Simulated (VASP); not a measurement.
# Ga (Cmce) in VASP: single point with revPBE

Aim: the single point of Ga with revPBE.

Program: VASP 6.6.1. These are calculated values, not measurements. Logs are shortened: lines on timing, memory, paths and dates and some standing lists are left out, and cuts for length are marked.

### 1 The cell of the first run

The structure is orthorhombic, space group Cmce (No. 64). The conventional cell has a = 4.671 Å, b = 7.818 Å, c = 4.586 Å, α = 90.00°, β = 90.00°, γ = 90.00°. Within 3.4 Å of Ga (site symmetry m) lie 7 Ga at 2.56 to 2.86 Å.

### 2 Single point, revPBE

Contents of INCAR:

```
SYSTEM = Ga
PREC = Accurate
ENCUT = 500
EDIFF = 1E-6
ISMEAR = -1
SIGMA = 0.1
LREAL = .FALSE.
LASPH = .TRUE.
NELM = 120
ALGO = Normal
ISIF = 2
LWAVE = .FALSE.
LCHARG = .FALSE.
GGA = RE
NBANDS = 34
GGA_COMPAT = .FALSE.
```

Contents of KPOINTS:

```
regular mesh
0
G
  4 4 4
  0 0 0
```

Contents of POSCAR:

```
Ga
1.0
    2.3354746873     -3.9090875273      0.0000000000
    2.3354746873      3.9090875273      0.0000000000
    0.0000000000      0.0000000000      4.5855970159
Ga
4
Direct
    0.8439416658      0.1560583342      0.0826813058
    0.6560583342      0.3439416658      0.5826813058
    0.1560583342      0.8439416658      0.9173186942
    0.3439416658      0.6560583342      0.4173186942
```

Potentials or basis: VASP PAW PBE potentials, release 64 (Ga_d).

Run with:

```bash
cat potpaw_PBE.64/Ga_d/POTCAR > POTCAR
mpirun -np 1 vasp_std > vasp.out
```

OUTCAR:

```text
SYSTEM = Ga
   PREC = Accurate
   ENCUT = 500
   EDIFF = 1E-6
   ISMEAR = -1
   LREAL = .FALSE.
   LASPH = .TRUE.
   NELM = 120
   ISIF = 2
   GGA = RE

 ion  position               nearest neighbor table
   1  0.844  0.156  0.083-   3 2.56   2 2.72   2 2.72   4 2.79   4 2.79   3 2.86   3 2.86
   2  0.656  0.344  0.583-   4 2.56   1 2.72   1 2.72   3 2.79   3 2.79   4 2.86   4 2.86
   3  0.156  0.844  0.917-   1 2.56   4 2.72   4 2.72   2 2.79   2 2.79   1 2.86   1 2.86
   4  0.344  0.656  0.417-   2 2.56   3 2.72   3 2.72   1 2.79   1 2.79   2 2.86   2 2.86

  LATTYP: Found a base centered orthorhombic cell.
 ALAT       =     4.6709493746
 B/A-ratio  =     1.6737871528
 C/A-ratio  =     0.9817269784

  Lattice vectors:

 A1 = (   2.3354746873,  -3.9090875273,   0.0000000000)
 A2 = (   2.3354746873,   3.9090875273,   0.0000000000)
 A3 = (   0.0000000000,   0.0000000000,   4.5855970159)

Analysis of symmetry for initial positions (statically):
=====================================================================
 Subroutine PRICEL returns:
 Original cell was already a primitive cell.

 Routine SETGRP: Setting up the symmetry group for a
 base centered orthorhombic supercell.

 Subroutine GETGRP returns: Found  8 space group operations
 (whereof  4 operations were pure point group operations)
 out of a pool of  8 trial point group operations.

The static configuration has the point symmetry C_2h.
 The point group associated with its full space group is D_2h.

Analysis of symmetry for dynamics (positions and initial velocities):
=====================================================================
 Subroutine PRICEL returns:
 Original cell was already a primitive cell.

 Routine SETGRP: Setting up the symmetry group for a
 base centered orthorhombic supercell.

 Subroutine GETGRP returns: Found  8 space group operations
 (whereof  4 operations were pure point group operations)
 out of a pool of  8 trial point group operations.

The dynamic configuration has the point symmetry C_2h.
 The point group associated with its full space group is D_2h.

 Subroutine INISYM returns: Found  8 space group operations
 (whereof  4 operations are pure point group operations),
 and found     1 'primitive' translations

----------------------------------------------------------------------------------------

                                     Primitive cell

  volume of cell :      83.7291

  direct lattice vectors                    reciprocal lattice vectors
     2.335474687 -3.909087527  0.000000000     0.214089240 -0.127907087  0.000000000
     2.335474687  3.909087527  0.000000000     0.214089240  0.127907087  0.000000000
     0.000000000  0.000000000  4.585597016     0.000000000  0.000000000  0.218074113

  length of vectors
     4.553614752  4.553614752  4.585597016     0.249388102  0.249388102  0.218074113

  position of ions in fractional coordinates (direct lattice)
     0.843941666  0.156058334  0.082681306
     0.656058334  0.343941666  0.582681306
     0.156058334  0.843941666  0.917318694
     0.343941666  0.656058334  0.417318694

  ion indices of the primitive-cell ions
   primitive index   ion index
                 1           1
                 2           2
                 3           3
                 4           4

----------------------------------------------------------------------------------------

 KPOINTS: regular mesh

Automatic generation of k-mesh.
 Grid dimensions read from file:
 generate k-points for:    4    4    4

 Generating k-lattice:

  Cartesian coordinates                     Fractional coordinates (reciprocal lattice)
     0.053522310 -0.031976772  0.000000000     0.250000000  0.000000000  0.000000000
     0.053522310  0.031976772  0.000000000     0.000000000  0.250000000  0.000000000
     0.000000000  0.000000000  0.054518528     0.000000000  0.000000000  0.250000000

  Length of vectors
     0.062347026  0.062347026  0.054518528

  Shift w.r.t. Gamma in fractional coordinates (k-lattice)
     0.000000000  0.000000000  0.000000000

 Subroutine IBZKPT returns following result:
 ===========================================

 Found     21 irreducible k-points:

 Following reciprocal coordinates:
            Coordinates               Weight
  0.000000  0.000000  0.000000      1.000000
  0.250000 -0.000000  0.000000      4.000000
  0.500000 -0.000000  0.000000      2.000000
  0.250000  0.250000  0.000000      2.000000
  0.500000  0.250000  0.000000      4.000000
 -0.250000  0.250000  0.000000      2.000000
[... 13 lines left out ...]
 -0.250000  0.250000  0.500000      2.000000
  0.500000  0.500000  0.500000      1.000000
   k-points           NKPTS =     21   k-points in BZ     NKDIM =     21   number of bands    NBANDS=     34
   number of dos      NEDOS =    301   number of ions     NIONS =      4
   total plane-waves  NPLWV =  46656
   dimension x,y,z NGX =    36 NGY =   36 NGZ =   36
   dimension x,y,z NGXF=    72 NGYF=   72 NGZF=   72
   ions per type =               4
   NGX,Y,Z   is equivalent  to a cutoff of  13.14, 13.14, 13.05 a.u.
   NGXF,Y,Z  is equivalent  to a cutoff of  26.29, 26.29, 26.10 a.u.
 SYSTEM =  Ga
   PREC   = accura    normal or accurate (medium, high low for compatibility)
   ISTART =      0    job   : 0-new  1-cont  2-samecut
   ICHARG =      2    charge: 1-file 2-atom 10-const
   ISPIN  =      1    spin polarized calculation?
   LNONCOLLINEAR =      F non collinear calculations
   LSORBIT =      F    spin-orbit coupling
   LASPH  =      T    aspherical Exc in radial PAW
   ENCUT  =  500.0 eV  36.75 Ry    6.06 a.u.   8.30  8.30  8.36*2*pi/ulx,y,z
   NELM   =    120;   NELMIN=  2; NELMDL= -5     # of ELM steps
   EDIFF  = 0.1E-05   stopping-criterion for ELM
   LREAL  =      F    real-space projection
   EDIFFG = 0.1E-04   stopping-criterion for IOM
   NSW    =      0    number of steps for IOM
   IBRION =     -1    ionic relax: 0-MD 1-quasi-New 2-CG
   NFREE  =      0    steps in history (QN), initial steepest desc. (CG)
   ISIF   =      2    stress and relaxation
   ISYM   =      2    0-nonsym 1-usesym 2-fastsym
   POTIM  = 0.5000    time-step for ionic-motion
   TEBEG  =    0.0;   TEEND  =   0.0 temperature during run
   PSTRESS=    0.0 pullay stress
   NELECT =      52.0000    total number of electrons
   NUPDOWN=      -1.0000    fix difference up-down
   EMIN   =  10.00;   EMAX   =-10.00  energy-range for DOS
   EFERMI =   0.00;   METHOD = LEGACY
   ISMEAR =    -1;   SIGMA  =   0.10  broadening in eV -4-tet -1-fermi 0-gaus
   EFERMI_NEDOS =   21; number of points for ismear=-14 and -15
   IALGO  =     38    algorithm
   IMIX   =      4    mixing-type and parameters
     AMIX     =   0.40;   BMIX     =  1.00
     AMIX_MAG =   1.60;   BMIX_MAG =  1.00
  volume/ion in A,a.u.               =      20.93       141.26
  Fermi-wavevector in a.u.,A,eV,Ry     =   1.396745  2.639465 26.543560  1.950897
  Thomas-Fermi vector in A             =   2.520069
   LORBIT       =      0    0 simple, 1 ext, 2 COOP (PROOUT), +10 PAW based schemes
   GGA     = RE    functional components
   LHFCALC =     F    Hartree Fock is set to
   AEXX    =    0.0000 exact exchange contribution
   IVDW    =     0    specifies the selected vdW correction
   LEPSILON=     F    determine dielectric tensor
   LRPA    =     F    only Hartree local field effects (RPA)
 non-spin polarized calculation
  energy-cutoff  :      500.00
  volume of cell :       83.73
 maximum number of plane-waves:      2143
 NGX is ok and might be reduce to    36

 number of electron      52.0000023 magnetization

 Free energy of the ion-electron system (eV)
  ---------------------------------------------------
  ext. energy  EPLUGINS =         0.00000000
  ---------------------------------------------------
  free energy    TOTEN  =       -10.56415723 eV

  energy without entropy =      -10.53429708  energy(sigma->0) =      -10.54922716

 E-fermi :   4.5309     XC(G=0): -10.2231

 val. band max:        4.4655329117   @ k =   0.2500   0.2500   0.0000
 cond. band min:       4.5737830840   @ k =   0.0000   0.0000   0.5000
 fundamental gap:      0.1082501723
 Fermi energy:         4.5309490098

 k-point     1 :       0.0000    0.0000    0.0000
  band No.  band energies     occupation
      1     -10.5108      2.00000
      2     -10.5098      2.00000
      3     -10.4924      2.00000
      4     -10.4738      2.00000
      5     -10.4412      2.00000
      6     -10.4263      2.00000
[... 26 lines left out ...]
     33      11.1825      0.00000
     34      11.6647      0.00000

 k-point     2 :       0.2500   -0.0000    0.0000
  band No.  band energies     occupation
      1     -10.5112      2.00000
      2     -10.5024      2.00000
      3     -10.4937      2.00000
      4     -10.4861      2.00000
      5     -10.4351      2.00000
      6     -10.4087      2.00000
[... 26 lines left out ...]
     33      10.4476      0.00000
     34      11.3801      0.00000

 k-point     3 :       0.5000   -0.0000    0.0000
  band No.  band energies     occupation
      1     -10.5116      2.00000
      2     -10.5116      2.00000
      3     -10.4743      2.00000
      4     -10.4743      2.00000
      5     -10.4490      2.00000
      6     -10.4490      2.00000
[... 26 lines left out ...]
     33      11.2354      0.00000
     34      11.2354      0.00000

 k-point     4 :       0.2500    0.2500    0.0000
  band No.  band energies     occupation
      1     -10.5464      2.00000
      2     -10.4951      2.00000
      3     -10.4871      2.00000
      4     -10.4766      2.00000
      5     -10.4705      2.00000
      6     -10.4011      2.00000
[... 26 lines left out ...]
     33      11.3443      0.00000
     34      12.1762      0.00000

 k-point     5 :       0.5000    0.2500    0.0000
  band No.  band energies     occupation
      1     -10.5519      2.00000
      2     -10.5196      2.00000
      3     -10.4870      2.00000
      4     -10.4597      2.00000
      5     -10.4388      2.00000
      6     -10.4271      2.00000
[... 510 lines left out ...]
 k-point    19 :       0.5000    0.2500    0.5000
  band No.  band energies     occupation
      1     -10.5247      2.00000
      2     -10.5247      2.00000
      3     -10.4900      2.00000
      4     -10.4900      2.00000
      5     -10.4292      2.00000
      6     -10.4292      2.00000
[... 26 lines left out ...]
     33      12.9619      0.00000
     34      12.9619      0.00000

 k-point    20 :      -0.2500    0.2500    0.5000
  band No.  band energies     occupation
      1     -10.5168      2.00000
      2     -10.5168      2.00000
      3     -10.4704      2.00000
      4     -10.4704      2.00000
      5     -10.4458      2.00000
      6     -10.4458      2.00000
[... 26 lines left out ...]
     33      11.5246      0.00000
     34      11.5246      0.00000

 k-point    21 :       0.5000    0.5000    0.5000
  band No.  band energies     occupation
      1     -10.5346      2.00000
      2     -10.5346      2.00000
      3     -10.4667      2.00000
      4     -10.4667      2.00000
      5     -10.4506      2.00000
      6     -10.4506      2.00000
[... 26 lines left out ...]
     33      13.0569      0.00000
     34      13.0569      0.00000

------------------------ aborting loop because EDIFF is reached ----------------------------------------

  FORCE on cell =-STRESS in cart. coord.  units (eV):
  Direction    XX          YY          ZZ          XY          YZ          ZX
  --------------------------------------------------------------------------------------
  -------------------------------------------------------------------------------------
  Total       -0.0521590      0.0404406     -0.0293037      0.0000000      0.0000000      0.0000000
  in kB       -0.9980748      0.7738418     -0.5607339      0.0000000      0.0000000      0.0000000
  external PRESSURE =      -0.2616556 kB  Pullay stress =       0.0000000 kB

 VOLUME and BASIS-vectors are now :
 -----------------------------------------------------------------------------
  energy-cutoff  :      500.00
  volume of cell :       83.73
      direct lattice vectors                 reciprocal lattice vectors
     2.335474687 -3.909087527  0.000000000     0.214089240 -0.127907087  0.000000000
     2.335474687  3.909087527  0.000000000     0.214089240  0.127907087  0.000000000
     0.000000000  0.000000000  4.585597016     0.000000000  0.000000000  0.218074113

 POSITION                                       TOTAL-FORCE (eV/Angst)
 -----------------------------------------------------------------------------------
      2.33547     -2.68900      0.37914         0.000000      0.143016      0.016936
      2.33547     -1.22009      2.67194         0.000000     -0.143016      0.016936
      2.33547      2.68900      4.20645         0.000000     -0.143016     -0.016936
      2.33547      1.22009      1.91366         0.000000      0.143016     -0.016936
 -----------------------------------------------------------------------------------
    total drift:                                0.000000      0.000000      0.000000

  FREE ENERGIE OF THE ION-ELECTRON SYSTEM (eV)
  ---------------------------------------------------
  free  energy   TOTEN  =       -10.5641572335 eV

  energy  without entropy=      -10.5342970825  energy(sigma->0) =      -10.54922716
```

Wall time 40 s (1 thread of Intel Xeon 8481C, shared host); peak memory 0.21 GiB.

What came out:

```
Free energy            : -10.5642 eV
Pressure               : 0.0 GPa
Largest force          : 0.144 eV/Å
Band gap on the k mesh : zero (bands 26 and 27 overlap by 1.31 eV)
```

Forces on the atoms (eV/Å):
```
Ga   0.000  0.143  0.017
Ga   0.000 -0.143  0.017
Ga   0.000 -0.143 -0.017
Ga   0.000  0.143 -0.017
```

Caveat: the k points lie up to 0.39 Å⁻¹ apart, too coarse for converged energies and pressures of a metal; the PAW data sets were made with another functional, which shifts forces and pressure a little.

The gap in the log of VASP goes by the Fermi energy; the results here count the filled bands.